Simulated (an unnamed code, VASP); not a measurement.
# Two plane-wave programs on Ge

File INCAR:

```
  ALGO = Normal
  EDIFF = 1E-6
  EDIFFG = -0.04
  ENCUT = 600
  GGA = PE
  IBRION = 2
  ISIF = 3
  ISMEAR = 0
  LASPH = True
  LCHARG = False
  LREAL = False
  LWAVE = False
  NELM = 60
  NSW = 90
  PREC = Accurate
  SIGMA = 0.1
```

The input KPOINTS:

```
k-points
0
Gamma
  8 8 8
```

POSCAR

```
Ge
1.0
   -1.6237105800      1.9337603100      1.9474456200
    1.6237105800     -1.9337603100      1.9474456200
    1.6237105800      1.9337603100     -1.9474456200
Ge
1
Direct
    0.0000000000      0.5000000000      0.5000000000
```

Input for the unnamed code:

```yaml
crystal:
  lattice:
    - [-1.62371058, 1.93376031, 1.94744562]
    - [1.62371058, -1.93376031, 1.94744562]
    - [1.62371058, 1.93376031, -1.94744562]
  atoms:
    - { symbol: Ge, position: [0.0, 0.5, 0.5] }
basis:
  ecutwfc: 420
kpoints:
  mp_grid: { grid: [8, 8, 8] }
hamiltonian:
  xc: pbe
scf:
  occupations: { method: gaussian, width: 0.1 }
  lower_state_search: "off"
output:
  forces: true
  stress: true
  eigenvalues: true
relax:
  adjacent_minimum: "off"
  f_tol: 0.04
  max_steps: 70
  cell: { stress_tol: 0.4 }
```

Alike in both runs: task relaxation of cell and atoms; functional PBE; k mesh 8 × 8 × 8; occupations gaussian, width 0.1 eV; no spin polarisation.

```csv
,VASP,unnamed code
version,VASP 6.6.1,unnamed code
potentials or method,"VASP PAW PBE potentials, release 64 (Ge_d), cutoff 600 eV","scalar-relativistic, plane waves, PAW"
valence electrons in the cell,14,14
```

The unnamed code gave:

```
gap on the k mesh at the Fermi level, each at its own relaxed structure (eV) : none
relaxed volume (Å³/atom)                                                     : 19.30
relaxed length of the cell vector where the two differ most in proportion (Å)              : 2.958
```

Task: Which values does VASP return?

Result: gap on the k mesh at the Fermi level, each at its own relaxed structure (eV): none; relaxed volume (Å³/atom): 19.36; relaxed length of the cell vector where the two differ most in proportion (Å): 2.960.

A gap of «none» marks a metal or a gap that the smearing closes.

Noted on VASP's run: the volume moved by over 15 %.

Run times:

|  | unnamed code | VASP |
| --- | --- | --- |
| wall time | 14 s | not given |
| run on | 1 thread | 1 core |
| processor | Arm Neoverse N1 | AMD EPYC 9R45 (Zen 5) |
| launch command | `dft run input.yaml --threads 1 --pin off --max-ram 2560MiB --backend cpu --events-out ev --progress --plain --runs-dir out` | `mpirun -np 1 vasp_std > vasp.out` |

Each run was timed once on a shared host, so it is rough. The unnamed code's time covers its whole relaxation, of 5 steps. The unnamed code was a development build.
